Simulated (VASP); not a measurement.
# CuB17N17 (a cell with a defect) in VASP: single point with LDA

Aim: the single point of CuB17N17 (a cell with a defect) with LDA.

Everything below comes from runs of VASP 6.6.1. Logs are shortened: lines on timing, memory, paths and dates and some standing lists are left out, and cuts for length are marked.

## Step 1: The cell of the first run

The cell holds a defect, 35 atoms: a = 7.465 Å, b = 7.465 Å, c = 6.495 Å, α = 90.00°, β = 90.00°, γ = 120.00°.

## Step 2: Single point, LDA

File INCAR:

```
  PREC = Accurate
  ENCUT = 520
  EDIFF = 1E-6
  ISMEAR = -1
  SIGMA = 0.01
  LREAL = Auto
  LASPH = T
  NELM = 120
  ALGO = Normal
  ISIF = 2
  LWAVE = F
  LCHARG = F
  GGA = CA
  NBANDS = 96
  NELECT = 146.0
  GGA_COMPAT = F
```

File KPOINTS:

```
Automatic mesh
0
Gamma
  1 1 1
  0.25 0.25 0.25
```

File POSCAR:

```
CuB17N17
1.0
    7.4650312844      0.0000000000      0.0000000000
   -3.7325156422      6.4649067324      0.0000000000
    0.0000000000      0.0000000000      6.4954828762
B N Cu
17 17 1
Direct
    0.1138643000      0.2176832489      0.2503405177
    0.2137373292      0.1046012518      0.7536827316
    0.1140749013      0.5506253658      0.2492596779
    0.2274203775      0.4556241459      0.7498795151
    0.1136748234      0.8834675480      0.2515828190
    0.2216554165      0.7813745958      0.7529495309
    0.4475482988      0.2168525613      0.2544569897
    0.5550554702      0.1185068968      0.7386849401
    0.4471820903      0.5512495734      0.2526021316
    0.4476081232      0.8839755189      0.2474128752
    0.5588683339      0.7907701737      0.7422205899
    0.7809856317      0.2175025560      0.2500300051
    0.8909956751      0.1170618403      0.7520386511
    0.7813914991      0.5511307521      0.2550235133
    0.8889832023      0.4486497708      0.7569434981
    0.7807865868      0.8839927122      0.2496417202
    0.8807227808      0.7780814244      0.7585766514
    0.1209509128      0.2294744380      0.7565175304
    0.2247419490      0.1066598950      0.2526423851
    0.1123546135      0.5609871880      0.7583970319
    0.2247931420      0.4399918343      0.2485949059
    0.1088509286      0.8899484552      0.7570982959
    0.2248363132      0.7734239845      0.2494228764
    0.5583051488      0.1066820828      0.2491223171
    0.4437930613      0.5762742177      0.7194180860
    0.5579035316      0.4398896605      0.2626489791
    0.4444532212      0.9005517191      0.7453627090
    0.5582414122      0.7734382839      0.2466405408
    0.7781674580      0.2268784141      0.7475288555
    0.8916257632      0.1067235002      0.2497116683
    0.7810526135      0.5600889159      0.7606573819
    0.8914362963      0.4400097603      0.2518194887
    0.7810874833      0.8980838385      0.7539524226
    0.8914214991      0.7733013424      0.2523933888
    0.5066435120      0.3705036742      0.6959947751
```

Potentials or basis: VASP PAW LDA potentials, release 64 (B, N, Cu).

Command:

```
$ cat potpaw_LDA.64/B/POTCAR potpaw_LDA.64/N/POTCAR potpaw_LDA.64/Cu/POTCAR > POTCAR
$ mpirun -np 1 vasp_std > vasp.out
```

OUTCAR:

```text
PREC = Accurate
   ENCUT = 520
   EDIFF = 1E-6
   ISMEAR = -1
   LREAL = Auto
   LASPH = T
   NELM = 120
   ISIF = 2
   GGA = CA
   NELECT = 146.0

 ion  position               nearest neighbor table
   1  0.114  0.218  0.250-  19 1.43  30 1.44  21 1.44
   2  0.214  0.105  0.754-  22 1.39  18 1.41  35 2.13
   3  0.114  0.551  0.249-  21 1.43  32 1.44  23 1.44
   4  0.227  0.456  0.750-  25 1.42  20 1.43  18 1.46
   5  0.114  0.883  0.252-  23 1.43  34 1.44  19 1.44
   6  0.222  0.781  0.753-  20 1.43  22 1.43  27 1.44
[... 26 lines left out ...]
  33  0.781  0.898  0.754-  13 1.42  17 1.42  11 1.44
  34  0.891  0.773  0.252-  16 1.43  14 1.44   5 1.44
  35  0.507  0.371  0.696-  25 1.82  31 1.86   8 2.10   2 2.13

  LATTYP: Found a hexagonal cell.
 ALAT       =     7.4650312844
 C/A-ratio  =     0.8701213202

  Lattice vectors:

 A1 = (   7.4650312844,   0.0000000000,   0.0000000000)
 A2 = (  -3.7325156422,   6.4649067324,   0.0000000000)
 A3 = (   0.0000000000,   0.0000000000,   6.4954828762)

Analysis of symmetry for initial positions (statically):
=====================================================================
 Subroutine PRICEL returns:
 Original cell was already a primitive cell.

 Routine SETGRP: Setting up the symmetry group for a
 hexagonal supercell.

 Subroutine GETGRP returns: Found  1 space group operations
 (whereof  1 operations were pure point group operations)
 out of a pool of 24 trial point group operations.

The static configuration has the point symmetry C_1 .

Analysis of symmetry for dynamics (positions and initial velocities):
=====================================================================
 Subroutine PRICEL returns:
 Original cell was already a primitive cell.

 Routine SETGRP: Setting up the symmetry group for a
 hexagonal supercell.

 Subroutine GETGRP returns: Found  1 space group operations
 (whereof  1 operations were pure point group operations)
 out of a pool of 24 trial point group operations.

The dynamic configuration has the point symmetry C_1 .

 Subroutine INISYM returns: Found  1 space group operations
 (whereof  1 operations are pure point group operations),
 and found     1 'primitive' translations

[... 142 lines left out ...]
   LREAL  =      T    real-space projection
   EDIFFG = 0.1E-04   stopping-criterion for IOM
   NSW    =      0    number of steps for IOM
   IBRION =     -1    ionic relax: 0-MD 1-quasi-New 2-CG
   NFREE  =      0    steps in history (QN), initial steepest desc. (CG)
   ISIF   =      2    stress and relaxation
   ISYM   =      2    0-nonsym 1-usesym 2-fastsym
   POTIM  = 0.5000    time-step for ionic-motion
   TEBEG  =    0.0;   TEEND  =   0.0 temperature during run
   PSTRESS=    0.0 pullay stress
   NELECT =     146.0000    total number of electrons
   NUPDOWN=      -1.0000    fix difference up-down
   EMIN   =  10.00;   EMAX   =-10.00  energy-range for DOS
   EFERMI =   0.00;   METHOD = LEGACY
   ISMEAR =    -1;   SIGMA  =   0.01  broadening in eV -4-tet -1-fermi 0-gaus
   EFERMI_NEDOS =   21; number of points for ismear=-14 and -15
   IALGO  =     38    algorithm
   IMIX   =      4    mixing-type and parameters
     AMIX     =   0.40;   BMIX     =  1.00
     AMIX_MAG =   1.60;   BMIX_MAG =  1.00
  volume/ion in A,a.u.               =       8.96        60.44
  Fermi-wavevector in a.u.,A,eV,Ry     =   1.268987  2.398039 21.909859  1.610329
  Thomas-Fermi vector in A             =   2.402053
   LORBIT       =      0    0 simple, 1 ext, 2 COOP (PROOUT), +10 PAW based schemes
   GGA     = CA    functional components
   LHFCALC =     F    Hartree Fock is set to
   AEXX    =    0.0000 exact exchange contribution
   IVDW    =     0    specifies the selected vdW correction
   LEPSILON=     F    determine dielectric tensor
   LRPA    =     F    only Hartree local field effects (RPA)
 non-spin polarized calculation
  energy-cutoff  :      520.00
  volume of cell :      313.48
 maximum number of plane-waves:      8452
   NGX = 27   NGY = 27   NGZ = 25

 number of electron     145.9999997 magnetization

 Free energy of the ion-electron system (eV)
  ---------------------------------------------------
  ext. energy  EPLUGINS =         0.00000000
  ---------------------------------------------------
  free energy    TOTEN  =      -328.76569321 eV

  energy without entropy =     -328.76293842  energy(sigma->0) =     -328.76431581

 E-fermi :   2.2828     XC(G=0): -10.6762

 val. band max:        2.2556895764   @ k =  -0.2500  -0.2500   0.2500
 cond. band min:       2.3065341912   @ k =   0.5000  -0.2500   0.2500
 fundamental gap:      0.0508446149
 Fermi energy:         2.2827540240

 k-point     1 :       0.2500    0.2500    0.2500
  band No.  band energies     occupation
      1     -14.9775      2.00000
      2     -14.5740      2.00000
      3     -14.4174      2.00000
      4     -14.0937      2.00000
      5     -13.8843      2.00000
      6     -13.8745      2.00000
[... 517 lines left out ...]
     84       8.5434      0.00000
     85       9.1380      0.00000
 [bands above 85 left out]

------------------------ aborting loop because EDIFF is reached ----------------------------------------

  FORCE on cell =-STRESS in cart. coord.  units (eV):
  Direction    XX          YY          ZZ          XY          YZ          ZX
  --------------------------------------------------------------------------------------
  -------------------------------------------------------------------------------------
  Total       -7.9981675     -2.1120049    -11.0246375     -3.3912861      0.2282065      0.0212440
  in kB      -40.8785742    -10.7944413    -56.3468398    -17.3328377      1.1663617      0.1085782
  external PRESSURE =     -36.0066184 kB  Pullay stress =       0.0000000 kB

 VOLUME and BASIS-vectors are now :
 -----------------------------------------------------------------------------
  energy-cutoff  :      520.00
  volume of cell :      313.48
      direct lattice vectors                 reciprocal lattice vectors
     7.465031284  0.000000000  0.000000000     0.133957911  0.077340636  0.000000000
    -3.732515642  6.464906732  0.000000000     0.000000000  0.154681273  0.000000000
     0.000000000  0.000000000  6.495482876     0.000000000  0.000000000  0.153953142

 POSITION                                       TOTAL-FORCE (eV/Angst)
 -----------------------------------------------------------------------------------
      0.03749      1.40730      1.62608        -0.163211      0.062607     -0.000810
      1.20513      0.67624      4.89553         0.036110      0.211291     -0.077687
     -1.20365      3.55974      1.61906        -0.215309      0.126288     -0.000022
     -0.00292      2.94557      4.87083         0.034085     -0.096337     -0.025205
     -2.44897      5.71154      1.63415        -0.184495      0.152302     -0.008996
     -1.26183      5.05151      4.89077         0.122813     -0.059576      0.022726
[... 27 lines left out ...]
      3.76813      4.99932      1.63942         0.191766     -0.087539      0.003838
      2.39920      2.39527      4.52082         0.107111      0.176147     -0.045136
 -----------------------------------------------------------------------------------
    total drift:                               -0.001348     -0.004090      0.001972

  FREE ENERGIE OF THE ION-ELECTRON SYSTEM (eV)
  ---------------------------------------------------
  free  energy   TOTEN  =      -328.7656932055 eV

  energy  without entropy=     -328.7629384211  energy(sigma->0) =     -328.76431581
```

Wall time 10 min (1 thread of Intel Xeon 8481C, shared host); peak memory 0.36 GiB.

What came out:

```
Free energy   : -328.7657 eV
Largest force : 0.398 eV/Å
```

Forces in eV/Å, atoms in the order of the input:
```
B   -0.163  0.063 -0.001
B    0.036  0.211 -0.078
B   -0.215  0.126  0.000
B    0.034 -0.096 -0.025
B   -0.184  0.152 -0.009
B    0.123 -0.060  0.023
B   -0.237  0.099  0.030
B    0.334 -0.151  0.095
B   -0.169  0.112  0.010
B   -0.213  0.079  0.011
B    0.295 -0.038 -0.044
B   -0.139  0.104 -0.004
B    0.339  0.113  0.017
B   -0.175  0.073 -0.003
B    0.161  0.205  0.040
B   -0.201  0.127 -0.009
B    0.252 -0.100  0.036
N   -0.374 -0.138 -0.013
N    0.188 -0.113 -0.015
N   -0.225 -0.053  0.038
N    0.183 -0.095  0.022
N   -0.100  0.021 -0.003
N    0.219 -0.112  0.000
N    0.186 -0.106  0.022
N    0.018 -0.287  0.090
N    0.188 -0.119  0.017
N   -0.178  0.114 -0.028
N    0.190 -0.105  0.033
N   -0.381 -0.101  0.006
N    0.137 -0.094 -0.003
N   -0.092  0.130 -0.199
N    0.177 -0.109 -0.009
N   -0.310  0.059 -0.006
N    0.192 -0.088  0.004
Cu   0.107  0.176 -0.045
```

Caveat: the cell carries a net charge on a neutralising background, which shifts energy and pressure; the cell is charged against a uniform background, so pressure and absolute levels hang on convention.
